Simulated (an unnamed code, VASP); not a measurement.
B2N: VASP beside the unnamed code

```
CELL_PARAMETERS angstrom
2.58475 0.00000 0.00000
-1.29237 2.23846 0.00000
0.00000 0.00000 6.86712
ATOMIC_POSITIONS crystal
B 0.00000 0.00000 0.87303
B 0.00000 0.00000 0.12697
B 0.33333 0.66667 0.57281
B 0.66667 0.33333 0.42719
N 0.33333 0.66667 0.78607
N 0.66667 0.33333 0.21393
```

Alike in both runs: task single point; functional PBE; k mesh 6 × 6 × 4; occupations gaussian, width 0.1 eV; collinear spin.

|  | VASP | unnamed code |
| --- | --- | --- |
| version | VASP 6.6.1 | unnamed code |
| potentials or method | VASP PAW PBE potentials, release 64 (B, N) | scalar-relativistic, plane waves, PAW |
| plane-wave cutoff (eV) | 600 | 420 |
| valence electrons in the cell | 22 | 22 |

VASP gave:

* gap on the k mesh at the Fermi level (eV): none
* pressure (GPa): -0.4
* traceless stress, the component that is largest in VASP (GPa): -0.84
* rms of the force components (eV/Å): 0.167
* net moment per atom (μB): 0.06
* size of the moment on the site where the two differ most (μB): 0.09

Q: What did the unnamed code give for the same quantities?

A: gap on the k mesh at the Fermi level (eV): none; pressure (GPa): -0.3; traceless stress, the component that is largest in VASP (GPa): -0.97; rms of the force components (eV/Å): 0.159; net moment per atom (μB): 0.06; size of the moment on the site where the two differ most (μB): 0.04.

Site moments also hang on the region over which each program counts them. Atom by atom the forces differ by 0.011 eV/Å (rms over components). A gap of «none» marks a metal or a gap that the smearing closes.

The k mesh is coarse, so the values compare programs but aren't converged.

Run times:

- unnamed code: 1.4 s of wall time on 1 thread of an AMD EPYC 9R45 (Zen 5), started by `dft run input.yaml --threads 1 --pin off --max-ram 2560MiB --backend cpu --events-out ev --progress --plain --runs-dir out`.

Each run was timed once on a shared host, so it is rough. A time includes anything else that the run computed. The unnamed code was a development build.
